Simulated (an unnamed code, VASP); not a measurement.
# Zn in VASP and in the unnamed code

The input INCAR:

```
SYSTEM = Zn
PREC = Accurate
ENCUT = 520
EDIFF = 1E-6
ISMEAR = 1
SIGMA = 0.05
LREAL = .FALSE.
LASPH = .TRUE.
NELM = 60
ALGO = Normal
ISIF = 2
LWAVE = .FALSE.
LCHARG = .FALSE.
LDIPOL = .TRUE.
IDIPOL = 3
DIPOL = 0.5 0.5 0.500
GGA = PS
NBANDS = 84
LUSENCCL = .FALSE.
```

The input KPOINTS:

```
Automatic mesh
0
G
  16 16 1
  0 0 0
```

The input POSCAR:

```
Zn
1.0
    3.1380740000      0.0000000000      0.0000000000
    0.0000000000      3.1380740000      0.0000000000
    0.0000000000      0.0000000000     32.2594070000
Zn
12
Direct
    0.0000000000      0.0000000000      0.2324903245
    0.5000000000      0.5000000000      0.2811284473
    0.0000000000      0.0000000000      0.3297665701
    0.5000000000      0.5000000000      0.3784046929
    0.0000000000      0.0000000000      0.4270428158
    0.5000000000      0.5000000000      0.4756809386
    0.0000000000      0.0000000000      0.5243190614
    0.5000000000      0.5000000000      0.5729571842
    0.0000000000      0.0000000000      0.6215953071
    0.5000000000      0.5000000000      0.6702334299
    0.0000000000      0.0000000000      0.7188715527
    0.5000000000      0.5000000000      0.7675096755
```

Input for the unnamed code:

```yaml
crystal:
  lattice:
    - [3.138074, 0.0, 0.0]
    - [0.0, 3.138074, 0.0]
    - [0.0, 0.0, 32.259407]
  atoms:
    - { symbol: Zn, position: [0.0, 0.0, 0.2324903245] }
    - { symbol: Zn, position: [0.5, 0.5, 0.2811284473] }
    - { symbol: Zn, position: [0.0, 0.0, 0.3297665701] }
    - { symbol: Zn, position: [0.5, 0.5, 0.3784046929] }
    - { symbol: Zn, position: [0.0, 0.0, 0.4270428158] }
    - { symbol: Zn, position: [0.5, 0.5, 0.4756809386] }
    - { symbol: Zn, position: [0.0, 0.0, 0.5243190614] }
    - { symbol: Zn, position: [0.5, 0.5, 0.5729571842] }
    - { symbol: Zn, position: [0.0, 0.0, 0.6215953071] }
    - { symbol: Zn, position: [0.5, 0.5, 0.6702334299] }
    - { symbol: Zn, position: [0.0, 0.0, 0.7188715527] }
    - { symbol: Zn, position: [0.5, 0.5, 0.7675096755] }
hamiltonian:
  xc: pbesol
  pseudopotentials: { kind: paw }
kpoints:
  mp_grid: { grid: [16, 16, 1] }
scf:
  occupations: { method: methfessel_paxton, width: 0.05 }
  convergence: { dr2_threshold: 1.0e-07 }
basis:
  ecutwfc: 425
output:
  forces: true
efield:
  axis: 3
  dipole_correction: true
  ramp_width: 0.04
```

Alike in both runs: task single point; functional PBEsol; k mesh 16 × 16 × 1; occupations methfessel-paxton of order 1, width 0.05 eV; no spin polarisation.

|  | VASP | unnamed code |
| --- | --- | --- |
| version | VASP 6.6.1 | unnamed code |
| potentials or method | VASP PAW PBE potentials, release 64 (Zn) | scalar-relativistic, plane waves, PAW |
| plane-wave cutoff (eV) | 520 | 425 |
| valence electrons in the cell | 144 | 144 |

```tsv
	VASP	unnamed code	unnamed code less VASP
rms of the force components (eV/Å)	0.083	0.086	+0.0027
```

VASP's potentials were made for PBE, not for PBEsol. Atom by atom the forces differ by 0.004 eV/Å (rms over components).

Cost of the runs:

|  | VASP | unnamed code |
| --- | --- | --- |
| wall time | not given | 47 s |
| run on | 1 MPI rank | 4 threads |
| processor | AMD EPYC 7R13 (Zen 3) | Intel Xeon at 2.5 GHz (Skylake/Cascade Lake) |
| GPUs | 1 NVIDIA H100 GPU | none |
| launch command | `mpirun -np 1 vasp_std > vasp.out` | `dft run input.yaml --threads 4 --pin off --max-ram 14336MiB --backend cpu --events-out ev --progress --plain --runs-dir out` |

Each time is that of a single run on a shared host, so it is rough. A time includes anything else that the run computed. The unnamed code was a development build.
